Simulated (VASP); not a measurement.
# MgO in VASP: notebook, part 2 of 3

VASP 6.6.1. The steps go on from the part before.

### Step 4. Single point, PBE

This run uses another cell than the first one.

INCAR reads:

```
SYSTEM = MgO
PREC = Accurate
ENCUT = 520
EDIFF = 1E-6
ISMEAR = 0
SIGMA = 0.02
LREAL = .False.
LASPH = .True.
NELM = 120
ALGO = Normal
ISIF = 2
LWAVE = .False.
LCHARG = .False.
LDIPOL = .True.
IDIPOL = 3
DIPOL = 0.5 0.5 0.500
GGA = PE
NBANDS = 11
GGA_COMPAT = .False.
NELMDL = -8
```

KPOINTS reads:

```
regular mesh
0
Gamma
  9 9 1
  0 0 0
```

POSCAR reads:

```
MgO
1.0
    3.4340000000      0.0000000000      0.0000000000
   -1.7170000000      2.9739312366      0.0000000000
    0.0000000000      0.0000000000     28.0000000000
Mg O
1 1
Direct
    0.3333333333      0.6666666667      0.5101964286
    0.6666666667      0.3333333333      0.4898035714
```

Potentials or basis: VASP PAW PBE potentials, release 64 (Mg, O).

Launch:

```
$ cat potpaw_PBE.64/Mg/POTCAR potpaw_PBE.64/O/POTCAR > POTCAR
$ mpirun -np 1 vasp_std > vasp.out
```

OUTCAR:

```text
SYSTEM = MgO
   PREC = Accurate
   ENCUT = 520
   EDIFF = 1E-6
   ISMEAR = 0
   LREAL = .False.
   LASPH = .True.
   NELM = 120
   ISIF = 2
   GGA = PE
   NELMDL = -8

 ion  position               nearest neighbor table
   1  0.333  0.667  0.510-   2 2.06   2 2.06   2 2.06
   2  0.667  0.333  0.490-   1 2.06   1 2.06   1 2.06

  LATTYP: Found a hexagonal cell.
 ALAT       =     3.4340000000
 C/A-ratio  =     8.1537565521

  Lattice vectors:

 A1 = (   3.4340000000,   0.0000000000,   0.0000000000)
 A2 = (  -1.7170000000,   2.9739312366,   0.0000000000)
 A3 = (   0.0000000000,   0.0000000000,  28.0000000000)

Analysis of symmetry for initial positions (statically):
=====================================================================
 Subroutine PRICEL returns:
 Original cell was already a primitive cell.

 Routine SETGRP: Setting up the symmetry group for a
 hexagonal supercell.

 Subroutine GETGRP returns: Found  6 space group operations
 (whereof  6 operations were pure point group operations)
 out of a pool of 24 trial point group operations.

The static configuration has the point symmetry C_3v.

Analysis of symmetry for dynamics (positions and initial velocities):
=====================================================================
 Subroutine PRICEL returns:
 Original cell was already a primitive cell.

 Routine SETGRP: Setting up the symmetry group for a
 hexagonal supercell.

 Subroutine GETGRP returns: Found  6 space group operations
 (whereof  6 operations were pure point group operations)
 out of a pool of 24 trial point group operations.

The dynamic configuration has the point symmetry C_3v.

 Subroutine INISYM returns: Found  6 space group operations
 (whereof  6 operations are pure point group operations),
 and found     1 'primitive' translations

----------------------------------------------------------------------------------------
[... 111 lines left out ...]
 non-spin polarized calculation
 Gauss-broadening in eV      SIGMA  =   0.02
  energy-cutoff  :      520.00
  volume of cell :      285.95
 maximum number of plane-waves:      7759
 NGX is ok and might be reduce to    28
   NGX = 13   NGY = 13   NGZ =105

 number of electron       8.0000002 magnetization

 dipolmoment           0.000000      0.000000     -0.235529 electrons x Angstroem

 Free energy of the ion-electron system (eV)
  ---------------------------------------------------
  ext. energy  EPLUGINS =         0.00000000
  ---------------------------------------------------
  free energy    TOTEN  =       -10.02845876 eV

  energy without entropy =      -10.02845876  energy(sigma->0) =      -10.02845876

 E-fermi :  -5.0676     XC(G=0):  -1.3930

 val. band max:       -5.2217682440   @ k =   0.0000   0.0000   0.0000
 cond. band min:      -3.4652283258   @ k =   0.0000   0.0000   0.0000
 fundamental gap:      1.7565399182
 Fermi energy:        -5.0675542745

 k-point     1 :       0.0000    0.0000    0.0000
  band No.  band energies     occupation
      1     -20.2324      2.00000
      2      -6.4628      2.00000
      3      -5.2218      2.00000
      4      -5.2218      2.00000
      5      -3.4652      0.00000
      6      -1.4925      0.00000
      7      -0.9535      0.00000
      8      -0.0296      0.00000
      9       1.0259      0.00000
     10       1.9782      0.00000
     11       2.6513      0.00000
[... 141 lines left out ...]
 k-point    12 :       0.3333    0.3333    0.0000
  band No.  band energies     occupation
      1     -19.9106      2.00000
      2      -6.4981      2.00000
      3      -6.4888      2.00000
      4      -5.2317      2.00000
      5       0.3688      0.00000
      6       0.8855      0.00000
      7       2.1025      0.00000
      8       4.0188      0.00000
      9       4.1009      0.00000
     10       4.2475      0.00000
     11       4.6093      0.00000

------------------------ aborting loop because EDIFF is reached ----------------------------------------

 vacuum level on the upper side and lower side of the slab       (xc-potential included)        -2.094         2.037

  FORCE on cell =-STRESS in cart. coord.  units (eV):
  Direction    XX          YY          ZZ          XY          YZ          ZX
  --------------------------------------------------------------------------------------
  -------------------------------------------------------------------------------------
  Total       -2.9503509     -2.9503509     -1.6380038      0.0000000      0.0000000      0.0000000
  in kB      -16.5308432    -16.5308432     -9.1777502      0.0000000      0.0000000      0.0000000
  external PRESSURE =     -14.0798122 kB  Pullay stress =       0.0000000 kB

 VOLUME and BASIS-vectors are now :
 -----------------------------------------------------------------------------
  energy-cutoff  :      520.00
  volume of cell :      285.95
      direct lattice vectors                 reciprocal lattice vectors
     3.434000000  0.000000000  0.000000000     0.291205591  0.168127626  0.000000000
    -1.717000000  2.973931237  0.000000000     0.000000000  0.336255253  0.000000000
     0.000000000  0.000000000 28.000000000     0.000000000  0.000000000  0.035714286

 POSITION                                       TOTAL-FORCE (eV/Angst)
 -----------------------------------------------------------------------------------
     -0.00000      1.98262     14.28550        -0.000000      0.000000     -2.861761
      1.71700      0.99131     13.71450         0.000000     -0.000000      2.861761
 -----------------------------------------------------------------------------------
    total drift:                               -0.000000      0.000001     -0.000611

  FREE ENERGIE OF THE ION-ELECTRON SYSTEM (eV)
  ---------------------------------------------------
  free  energy   TOTEN  =       -10.0284587583 eV

  energy  without entropy=      -10.0284587583  energy(sigma->0) =      -10.02845876

 vacuum level on the upper side and lower side of the slab        -1.559         2.640
```

stdout:

```text
POSCAR found type information on POSCAR MgO
 POSCAR found :  2 types and       2 ions
 scaLAPACK will be used
 LDA part: xc-table for (Slater+PW92), standard interpolation
 POSCAR, INCAR and KPOINTS ok, starting setup
 FFT: planning ... GRIDC
 FFT: planning ... GRID_SOFT
 FFT: planning ... GRID
 WAVECAR not read
 entering main loop
```

Wall time 2.5 min (1 thread of Intel Xeon (Emerald Rapids), shared host); peak memory 0.42 GiB.

What came out:

```
Free energy            : -10.0285 eV
Largest force          : 2.862 eV/Å
Band gap on the k mesh : 1.76 eV
```

Forces in eV/Å, atoms in the order of the input:
```
Mg   0.000  0.000 -2.862
O    0.000  0.000  2.862
```

### Step 5. Single point, PBE

INCAR reads:

```
  PREC = Accurate
  ENCUT = 520
  EDIFF = 1E-6
  ISMEAR = 0
  SIGMA = 0.02
  LREAL = F
  LASPH = T
  NELM = 120
  ALGO = Normal
  ISIF = 2
  LWAVE = F
  LCHARG = F
  LDIPOL = T
  IDIPOL = 3
  DIPOL = 0.5 0.5 0.500
  GGA = PE
  NBANDS = 11
  GGA_COMPAT = F
  NELMDL = -8
```

KPOINTS reads:

```
regular mesh
0
Gamma
  9 9 1
```

POSCAR reads:

```
MgO
1.0
    3.2210000000      0.0000000000      0.0000000000
   -1.6105000000      2.7894678256      0.0000000000
    0.0000000000      0.0000000000     28.0000000000
Mg O
1 1
Direct
    0.3333333333      0.6666666667      0.5051071429
    0.6666666667      0.3333333333      0.4948928571
```

Potentials or basis: VASP PAW PBE potentials, release 64 (Mg, O).

Launch:

```
$ cat potpaw_PBE.64/Mg/POTCAR potpaw_PBE.64/O/POTCAR > POTCAR
$ mpirun -np 1 vasp_std > vasp.out
```

OUTCAR:

```text
PREC = Accurate
   ENCUT = 520
   EDIFF = 1E-6
   ISMEAR = 0
   LREAL = F
   LASPH = T
   NELM = 120
   ISIF = 2
   GGA = PE
   NELMDL = -8

 ion  position               nearest neighbor table
   1  0.333  0.667  0.505-   2 1.88   2 1.88   2 1.88
   2  0.667  0.333  0.495-   1 1.88   1 1.88   1 1.88

  LATTYP: Found a hexagonal cell.
 ALAT       =     3.2210000000
 C/A-ratio  =     8.6929524992

  Lattice vectors:

 A1 = (   3.2210000000,   0.0000000000,   0.0000000000)
 A2 = (  -1.6105000000,   2.7894678256,   0.0000000000)
 A3 = (   0.0000000000,   0.0000000000,  28.0000000000)

Analysis of symmetry for initial positions (statically):
=====================================================================
 Subroutine PRICEL returns:
 Original cell was already a primitive cell.

 Routine SETGRP: Setting up the symmetry group for a
 hexagonal supercell.

 Subroutine GETGRP returns: Found  6 space group operations
 (whereof  6 operations were pure point group operations)
 out of a pool of 24 trial point group operations.

The static configuration has the point symmetry C_3v.

Analysis of symmetry for dynamics (positions and initial velocities):
=====================================================================
 Subroutine PRICEL returns:
 Original cell was already a primitive cell.

 Routine SETGRP: Setting up the symmetry group for a
 hexagonal supercell.

 Subroutine GETGRP returns: Found  6 space group operations
 (whereof  6 operations were pure point group operations)
 out of a pool of 24 trial point group operations.

The dynamic configuration has the point symmetry C_3v.

 Subroutine INISYM returns: Found  6 space group operations
 (whereof  6 operations are pure point group operations),
 and found     1 'primitive' translations

----------------------------------------------------------------------------------------

                                     Primitive cell

  volume of cell :     251.5765

[... 107 lines left out ...]
 Gauss-broadening in eV      SIGMA  =   0.02
  energy-cutoff  :      520.00
  volume of cell :      251.58
 maximum number of plane-waves:      6852
 NGX is ok and might be reduce to    24
   NGX = 11   NGY = 11   NGZ =105

 number of electron       8.0000001 magnetization

 dipolmoment           0.000000      0.000000     -0.134784 electrons x Angstroem

 Free energy of the ion-electron system (eV)
  ---------------------------------------------------
  ext. energy  EPLUGINS =         0.00000000
  ---------------------------------------------------
  free energy    TOTEN  =       -10.75146142 eV

  energy without entropy =      -10.75146142  energy(sigma->0) =      -10.75146142

 E-fermi :  -4.9537     XC(G=0):  -1.3962

 val. band max:       -5.0788650950   @ k =   0.3333   0.3333   0.0000
 cond. band min:      -2.3470489512   @ k =   0.0000   0.0000   0.0000
 fundamental gap:      2.7318161438
 Fermi energy:        -4.9536962855

 k-point     1 :       0.0000    0.0000    0.0000
  band No.  band energies     occupation
      1     -20.4524      2.00000
      2      -6.2277      2.00000
      3      -5.2361      2.00000
      4      -5.2361      2.00000
      5      -2.3470      0.00000
      6      -0.6470      0.00000
      7      -0.1510      0.00000
      8       0.6783      0.00000
      9       1.3893      0.00000
     10       2.1338      0.00000
     11       2.2218      0.00000
[... 141 lines left out ...]
 k-point    12 :       0.3333    0.3333    0.0000
  band No.  band energies     occupation
      1     -19.9316      2.00000
      2      -6.7080      2.00000
      3      -6.5506      2.00000
      4      -5.0789      2.00000
      5       2.5449      0.00000
      6       2.8491      0.00000
      7       4.2618      0.00000
      8       5.6420      0.00000
      9       5.7169      0.00000
     10       5.7839      0.00000
     11       5.8649      0.00000

------------------------ aborting loop because EDIFF is reached ----------------------------------------

 vacuum level on the upper side and lower side of the slab       (xc-potential included)        -1.345         1.322

  FORCE on cell =-STRESS in cart. coord.  units (eV):
  Direction    XX          YY          ZZ          XY          YZ          ZX
  --------------------------------------------------------------------------------------
  -------------------------------------------------------------------------------------
  Total        1.4829590      1.4829590     -0.3827808      0.0000000     -0.0000000      0.0000000
  in kB        9.4442963      9.4442963     -2.4377581      0.0000000     -0.0000000      0.0000000
  external PRESSURE =       5.4836115 kB  Pullay stress =       0.0000000 kB

 VOLUME and BASIS-vectors are now :
 -----------------------------------------------------------------------------
  energy-cutoff  :      520.00
  volume of cell :      251.58
      direct lattice vectors                 reciprocal lattice vectors
     3.221000000  0.000000000  0.000000000     0.310462589  0.179245659  0.000000000
    -1.610500000  2.789467826  0.000000000     0.000000000  0.358491319  0.000000000
     0.000000000  0.000000000 28.000000000     0.000000000  0.000000000  0.035714286

 POSITION                                       TOTAL-FORCE (eV/Angst)
 -----------------------------------------------------------------------------------
     -0.00000      1.85965     14.14300        -0.000000      0.000000     -1.283368
      1.61050      0.92982     13.85700         0.000000      0.000000      1.283368
 -----------------------------------------------------------------------------------
    total drift:                               -0.000000      0.000000     -0.000330

  FREE ENERGIE OF THE ION-ELECTRON SYSTEM (eV)
  ---------------------------------------------------
  free  energy   TOTEN  =       -10.7514614173 eV

  energy  without entropy=      -10.7514614173  energy(sigma->0) =      -10.75146142

 vacuum level on the upper side and lower side of the slab        -0.804         1.935
```

OSZICAR:

```text
N       E                     dE             d eps       ncg     rms          rms(c)
DAV:   1     0.627537213493E+02    0.62754E+02   -0.25479E+03   288   0.453E+02
DAV:   2    -0.456300706133E+01   -0.67317E+02   -0.58409E+02   395   0.100E+02
DAV:   3    -0.141163827609E+02   -0.95534E+01   -0.95386E+01   353   0.515E+01
[... 18 lines left out ...]
DAV:  22    -0.107514518185E+02   -0.53866E-05   -0.48129E-07   342   0.271E-03    0.711E-04
DAV:  23    -0.107514584780E+02   -0.66596E-05   -0.17247E-07   319   0.209E-03    0.380E-04
DAV:  24    -0.107514601711E+02   -0.16931E-05   -0.28457E-08   319   0.705E-04    0.166E-04
DAV:  25    -0.107514613249E+02   -0.11538E-05   -0.23392E-08   319   0.520E-04    0.475E-05
DAV:  26    -0.107514614173E+02   -0.92454E-07   -0.19646E-09   336   0.172E-04
   1 F= -.10751461E+02 E0= -.10751461E+02  d E =-.271970E-20
```

stdout:

```text
POSCAR found type information on POSCAR MgO
 POSCAR found :  2 types and       2 ions
 scaLAPACK will be used
 LDA part: xc-table for (Slater+PW92), standard interpolation
 POSCAR, INCAR and KPOINTS ok, starting setup
 FFT: planning ... GRIDC
 FFT: planning ... GRID_SOFT
 FFT: planning ... GRID
 WAVECAR not read
 entering main loop
```

Wall time 92 s (1 thread of Intel Xeon 8481C, shared host); peak memory 0.34 GiB.

Results:

```
Free energy            : -10.7515 eV
Largest force          : 1.283 eV/Å
Band gap on the k mesh : 2.73 eV (least direct gap 2.89 eV)
```

Forces on the atoms (eV/Å):
```
Mg   0.000  0.000 -1.283
O    0.000  0.000  1.283
```

[end of part 2 of 3]
